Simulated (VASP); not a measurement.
# Ge (Fd-3m) in VASP: notebook, part 2 of 2

VASP 6.6.1. Earlier steps stand in the parts before.

## (3) Relaxation of cell and atoms, PBE, target pressure 8 GPa, at which the enthalpy is minimised

The input, INCAR:

```
SYSTEM = Ge
ALGO     = Normal         ! electronic algorithm
EDIFF    = 1E-7           ! SCF threshold, eV
EDIFFG   = -0.01          ! ionic threshold
ENCUT    = 500            ! plane-wave cutoff, eV
GGA      = PE             ! functional
GGA_COMPAT= .FALSE.      
IBRION   = 2              ! ionic algorithm
ISIF     = 3              ! what is computed and relaxed
ISMEAR   = 0              ! smearing method
LASPH    = .TRUE.         ! aspherical terms in the spheres
LCHARG   = .FALSE.        ! write CHGCAR
LREAL    = .FALSE.        ! projectors in reciprocal space
LWAVE    = .FALSE.        ! write WAVECAR
NELM     = 120            ! most SCF steps
NELMIN   = 4            
NSW      = 80             ! ionic steps
PREC     = Accurate       ! precision mode
PSTRESS  = 80.0         
SIGMA    = 0.01           ! smearing width, eV
```

The input, KPOINTS:

```
k-points
0
G
  6 6 6
  0 0 0
```

The input, POSCAR:

```
Ge
1.0
    0.0000000000      2.8289100000      2.8289100000
    2.8289100000      0.0000000000      2.8289100000
    2.8289100000      2.8289100000      0.0000000000
Ge
2
Direct
    0.0000000000      0.0000000000      0.0000000000
    0.2500000000      0.2500000000      0.2500000000
```

Potentials or basis: VASP PAW PBE potentials, release 64 (Ge_d).

On the command line:

```console
cat potpaw_PBE.64/Ge_d/POTCAR > POTCAR
mpirun -np 1 vasp_std > vasp.out
```

OUTCAR:

```text
SYSTEM = Ge
   EDIFF = 1E-7
   EDIFFG = -0.01
   ENCUT = 500
   GGA = PE
   IBRION = 2
   ISIF = 3
   ISMEAR = 0
   LASPH = .TRUE.
   LREAL = .FALSE.
   NELM = 120
   NELMIN = 4
   NSW = 80
   PREC = Accurate
   PSTRESS = 80.0

 ion  position               nearest neighbor table
   1  0.000  0.000  0.000-   2 2.45   2 2.45   2 2.45   2 2.45
   2  0.250  0.250  0.250-   1 2.45   1 2.45   1 2.45   1 2.45

  LATTYP: Found a face centered cubic cell.
 ALAT       =     5.6578200000

  Lattice vectors:

 A1 = (   0.0000000000,   2.8289100000,   2.8289100000)
 A2 = (   2.8289100000,   0.0000000000,   2.8289100000)
 A3 = (   2.8289100000,   2.8289100000,   0.0000000000)

Analysis of symmetry for initial positions (statically):
=====================================================================
 Subroutine PRICEL returns:
 Original cell was already a primitive cell.

 Routine SETGRP: Setting up the symmetry group for a
 face centered cubic supercell.

 Subroutine GETGRP returns: Found 48 space group operations
 (whereof 24 operations were pure point group operations)
 out of a pool of 48 trial point group operations.

The static configuration has the point symmetry T_d .
 The point group associated with its full space group is O_h .

Analysis of symmetry for dynamics (positions and initial velocities):
=====================================================================
 Subroutine PRICEL returns:
 Original cell was already a primitive cell.

 Routine SETGRP: Setting up the symmetry group for a
 face centered cubic supercell.

 Subroutine GETGRP returns: Found 48 space group operations
 (whereof 24 operations were pure point group operations)
 out of a pool of 48 trial point group operations.

The dynamic configuration has the point symmetry T_d .
 The point group associated with its full space group is O_h .

 Subroutine INISYM returns: Found 48 space group operations
 (whereof 24 operations are pure point group operations),
 and found     1 'primitive' translations

----------------------------------------------------------------------------------------

                                     Primitive cell

  volume of cell :      45.2780
[... 83 lines left out ...]
   NSW    =     80    number of steps for IOM
   IBRION =      2    ionic relax: 0-MD 1-quasi-New 2-CG
   NFREE  =      1    steps in history (QN), initial steepest desc. (CG)
   ISIF   =      3    stress and relaxation
   ISYM   =      2    0-nonsym 1-usesym 2-fastsym
   POTIM  = 0.5000    time-step for ionic-motion
   TEBEG  =    0.0;   TEEND  =   0.0 temperature during run
   PSTRESS=   80.0 pullay stress
   NELECT =      28.0000    total number of electrons
   NUPDOWN=      -1.0000    fix difference up-down
   EMIN   =  10.00;   EMAX   =-10.00  energy-range for DOS
   EFERMI =   0.00;   METHOD = LEGACY
   ISMEAR =     0;   SIGMA  =   0.01  broadening in eV -4-tet -1-fermi 0-gaus
   EFERMI_NEDOS =   21; number of points for ismear=-14 and -15
   IALGO  =     38    algorithm
   IMIX   =      4    mixing-type and parameters
     AMIX     =   0.40;   BMIX     =  1.00
     AMIX_MAG =   1.60;   BMIX_MAG =  1.00
  volume/ion in A,a.u.               =      22.64       152.78
  Fermi-wavevector in a.u.,A,eV,Ry     =   1.394756  2.635708 26.468033  1.945346
  Thomas-Fermi vector in A             =   2.518275
   LORBIT       =      0    0 simple, 1 ext, 2 COOP (PROOUT), +10 PAW based schemes
   GGA     = PE    functional components
   LHFCALC =     F    Hartree Fock is set to
   AEXX    =    0.0000 exact exchange contribution
   IVDW    =     0    specifies the selected vdW correction
   LEPSILON=     F    determine dielectric tensor
   LRPA    =     F    only Hartree local field effects (RPA)
 conjugate gradient relaxation of ions
 non-spin polarized calculation
 Gauss-broadening in eV      SIGMA  =   0.01
  energy-cutoff  :      500.00
  volume of cell :       45.28
 maximum number of plane-waves:      1167
 NGX is ok and might be reduce to    30

--------------------------------------- Ionic step        1  -------------------------------------------

 number of electron      28.0000022 magnetization

 Free energy of the ion-electron system (eV)
  ---------------------------------------------------
  ext. energy  EPLUGINS =         0.00000000
  ---------------------------------------------------
  free energy    TOTEN  =        -8.96437458 eV

  energy without entropy =       -8.96437061  energy(sigma->0) =       -8.96437259

 E-fermi :   5.0206     XC(G=0):  -9.9173

 val. band max:        5.0015717939   @ k =   0.0000   0.0000   0.0000
 cond. band min:       5.0368300143   @ k =   0.0000   0.0000   0.0000
 fundamental gap:      0.0352582204
 Fermi energy:         5.0205795099

 k-point     1 :       0.0000    0.0000    0.0000
  band No.  band energies     occupation
      1     -19.8136      2.00000
      2     -19.8136      2.00000
      3     -19.8136      2.00000
      4     -19.7776      2.00000
      5     -19.7776      2.00000
      6     -19.5670      2.00000
[... 400 lines left out ...]
--------------------------------------- Ionic step        3  -------------------------------------------

 number of electron      28.0000006 magnetization

 Free energy of the ion-electron system (eV)
  ---------------------------------------------------
  ext. energy  EPLUGINS =         0.00000000
  ---------------------------------------------------
  free energy    TOTEN  =        -8.88416365 eV

  energy without entropy =       -8.88416365  energy(sigma->0) =       -8.88416365

 E-fermi :   5.6151     XC(G=0): -10.1695

 val. band max:        5.5286855608   @ k =   0.0000   0.0000   0.0000
 cond. band min:       5.8782090176   @ k =   0.5000   0.0000   0.0000
 fundamental gap:      0.3495234568
 Fermi energy:         5.6151439768

 k-point     1 :       0.0000    0.0000    0.0000
  band No.  band energies     occupation
      1     -19.3683      2.00000
      2     -19.3683      2.00000
      3     -19.3683      2.00000
      4     -19.3280      2.00000
      5     -19.3280      2.00000
      6     -19.0873      2.00000
[... 358 lines left out ...]
  energy  without entropy=       -8.8841636472  energy(sigma->0) =       -8.88416365

  enthalpy is  TOTEN    =        -6.7389359599 eV   P V=        2.1452276873

 reached required accuracy - stopping structural energy minimisation
```

It took 41 s on 1 thread of Intel Xeon (Emerald Rapids), shared host; peak memory 0.17 GiB.

Results:

* Free energy: -8.8842 eV
* Relaxed volume: 21.48 Å³/atom
* Relaxed cell: a = 3.931 Å, b = 3.931 Å, c = 3.931 Å, α = 60.00°, β = 60.00°, γ = 60.00°
* Space group after relaxing (to 0.1 Å): Fd-3m (No. 227)
* Energy change on relaxing (the run minimises the enthalpy): +40.1 meV/atom
* Ionic steps: 3
* Pressure after relaxing: 8.0 GPa
* Band gap on the k mesh: 0.35 eV (least direct gap 0.53 eV)

The path:
| step | energy change (eV) | largest force (eV/Å) | pressure (GPa) | volume (Å³) |
| --- | --- | --- | --- | --- |
| 1 | 0.0000 | 0.0000 | 3.32 | 45.28 |
| 2 | 0.2009 | 0.0000 | 12.72 | 41.08 |
| 3 | 0.0802 | 0.0000 | 7.96 | 42.96 |

Final structure:
```
CELL_PARAMETERS angstrom
0.00000 2.77985 2.77985
2.77985 0.00000 2.77985
2.77985 2.77985 0.00000
ATOMIC_POSITIONS crystal
Ge 0.00000 0.00000 0.00000
Ge 0.25000 0.25000 0.25000
```

Caveat: the cell is relaxed towards a set pressure, so the run minimises the enthalpy, not the energy. A k mesh can miss the band edges.

## (4) Single point, PBE

This run uses another cell than the first one, of 21.49 Å³/atom.

The input, INCAR:

```
SYSTEM = Ge
PREC = Accurate ; ENCUT = 500
EDIFF = 1E-6 ; ISMEAR = 0
SIGMA = 0.01 ; LREAL = .False.
LASPH = .True. ; NELM = 120
ALGO = Normal ; ISIF = 2
LWAVE = .False. ; LCHARG = .True.
GGA = PE ; LELF = .True.
LVHAR = .True. ; NBANDS = 21
GGA_COMPAT = .False.
```

The input, KPOINTS:

```
Automatic mesh
0
Gamma
  6 6 6
  0 0 0
```

The input, POSCAR:

```
Ge
1.0
    0.0000000000      2.7802990401      2.7802990401
    2.7802990401      0.0000000000      2.7802990401
    2.7802990401      2.7802990401      0.0000000000
Ge
2
Direct
    0.0000000000      0.0000000000      0.0000000000
    0.2500000000      0.2500000000      0.2500000000
```

On the command line:

```console
cat potpaw_PBE.64/Ge_d/POTCAR > POTCAR
mpirun -np 1 vasp_std > vasp.out
```

It took 15 s on 1 thread of AMD EPYC (Zen 3), shared host; peak memory 0.13 GiB.

The run converged. Its results:

```yaml
Free_energy: -8.8841 eV
Pressure: 7.8 GPa
Band_gap_on_the_k_mesh: 0.35 eV (least direct gap 0.52 eV)
```

Levels at points of the mesh, in eV from the valence-band top:
```tsv
k point	band 10	band 11	band 12	band 13	band 14	band 15	band 16	band 17	band 18	band 19
(0.00, 0.00, 0.00)	-24.60	-13.18	0.00	0.00	0.00	0.52	2.57	2.57	2.57	6.55
(0.50, 0.00, 0.00)	-24.57	-10.96	-7.85	-1.49	-1.49	0.35	3.77	3.77	7.15	10.92
(0.50, 0.50, 0.00)	-24.55	-9.09	-9.09	-3.26	-3.26	0.68	0.68	9.95	9.95	12.15
```

Caveat: the cell stands under pressure. A k mesh can miss the band edges.

## (5) Single point, PBE

This run uses another cell than the first one, of 22.50 Å³/atom.

The input, INCAR:

```
ALGO = Normal ; EDIFF = 1E-6
ENCUT = 500 ; GGA = PE
GGA_COMPAT = F ; ISIF = 2
ISMEAR = 0 ; LASPH = T
LCHARG = F ; LREAL = F
LWAVE = F ; NBANDS = 21
NELM = 120 ; PREC = Accurate
SIGMA = 0.01
```

The input, KPOINTS:

```
k-points
0
Gamma
  6 6 6
```

The input, POSCAR:

```
Ge
1.0
    0.0000000000      2.8231174382      2.8231174382
    2.8231174382      0.0000000000      2.8231174382
    2.8231174382      2.8231174382      0.0000000000
Ge
2
Direct
    0.0000000000      0.0000000000      0.0000000000
    0.2500000000      0.2500000000      0.2500000000
```

On the command line:

```console
cat potpaw_PBE.64/Ge_d/POTCAR > POTCAR
mpirun -np 1 vasp_std > vasp.out
```

It took 14 s on 1 thread of Intel Xeon 8481C, shared host; peak memory 0.16 GiB.

The run converged. Its results:

| Quantity | Value |
| --- | --- |
| Free energy | -8.9580 eV |
| Pressure | 3.8 GPa |
| Band gap on the k mesh | 0.09 eV |

Levels at points of the mesh, in eV from the valence-band top:
```tsv
k point	band 12	band 13	band 14	band 15	band 16	band 17
(0.00, 0.00, 0.00)	0.00	0.00	0.00	0.09	2.55	2.55
(0.50, 0.00, 0.00)	-7.63	-1.42	-1.42	0.20	3.75	3.75
(0.50, 0.50, 0.00)	-8.91	-3.10	-3.10	0.74	0.74	9.57
```

Caveat: the cell stands under pressure. A k mesh can miss the band edges.

## (6) The runs side by side

| task | cell | gap on the mesh (eV) | pressure (GPa) |
| --- | --- | --- | --- |
| relaxation of cell and atoms | relaxed to 6 GPa from a = 4.001 Å, angles 60.0°, 2 atoms | 0.28 | 6.0 |
| relaxation of cell and atoms | relaxed to 8 GPa from a = 4.001 Å, angles 60.0°, 2 atoms | 0.35 | 8.0 |
| single point | a = 3.932 Å, angles 60.0°, 2 atoms | 0.35 | 7.8 |
| single point | a = 3.992 Å, angles 60.0°, 2 atoms | 0.09 | 3.8 |

Alike in all rows: level PBE; potentials or basis VASP PAW PBE potentials, release 64 (Ge_d); no spin polarisation; k mesh 6 × 6 × 6; cutoff (eV) 500; smearing gaussian 0.01 eV.

Caveats: the cell is relaxed towards a set pressure, so the run minimises the enthalpy, not the energy (at least some runs); the cell stands under pressure (at least some runs).

Absolute energies hang on the potentials; compare differences alone.
